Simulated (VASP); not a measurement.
Write the native input for VASP 6.6.1 that does the following.

```
Task                   : single point
Functional             : PBE
Potentials or basis    : VASP PAW PBE potentials, release 64 (La, Rb_sv, Ga_d)
Cutoff                 : 400 eV
k mesh                 : 4 × 4 × 2
Occupations            : fermi-dirac, width 0.1 eV
Spin                   : no spin polarisation
Dipole correction      : no
Further INCAR settings : ALGO = Normal; EDIFF = 1e-06; NBANDS = 31
```

The structure of RbLaGa2 lies in POSCAR:

```
RbLaGa2
1.0
    4.0177640000     -0.0334020000     -0.0157710000
   -2.0378090000      3.4710120000     -0.0045150000
   -0.0083290000     -2.3279400000      7.1639450000
La Rb Ga
1 1 2
Direct
    0.4870888067      0.9896744690      0.4978187657
    0.0181204770      0.9852456472      0.0032841070
    0.2388497493      0.4634976480      0.6640947957
    0.7492739612      0.5490475835      0.3444399349
```

One way to write it, as run:

INCAR

```
SYSTEM = RbLaGa2
ALGO = Normal
EDIFF = 1E-6
ENCUT = 400
GGA = PE
GGA_COMPAT = .False.
ISIF = 2
ISMEAR = -1
LASPH = .True.
LCHARG = .True.
LELF = .True.
LMAXMIX = 6
LREAL = .False.
LVHAR = .True.
LWAVE = .False.
NBANDS = 31
NELM = 200
PREC = Accurate
SIGMA = 0.1
```

KPOINTS

```
k-points
0
Gamma
  4 4 2
  0 0 0
```

Potentials or basis: VASP PAW PBE potentials, release 64 (La, Rb_sv, Ga_d).

Launch:

```bash
$ cat potpaw_PBE.64/La/POTCAR potpaw_PBE.64/Rb_sv/POTCAR potpaw_PBE.64/Ga_d/POTCAR > POTCAR
$ mpirun -np 1 vasp_std > vasp.out
```

Results of the run:

```yaml
Pressure: 26.5 GPa
Largest_force: 2.076 eV/Å
```

Caveat: the k points lie up to 0.46 Å⁻¹ apart; forces of over 1 eV/Å act on the atoms, so gaps and moduli don't describe the material at rest.

Run time: 53 s on 1 thread of Intel Xeon 8481C, with other jobs on the host, peak memory 0.22 GiB.
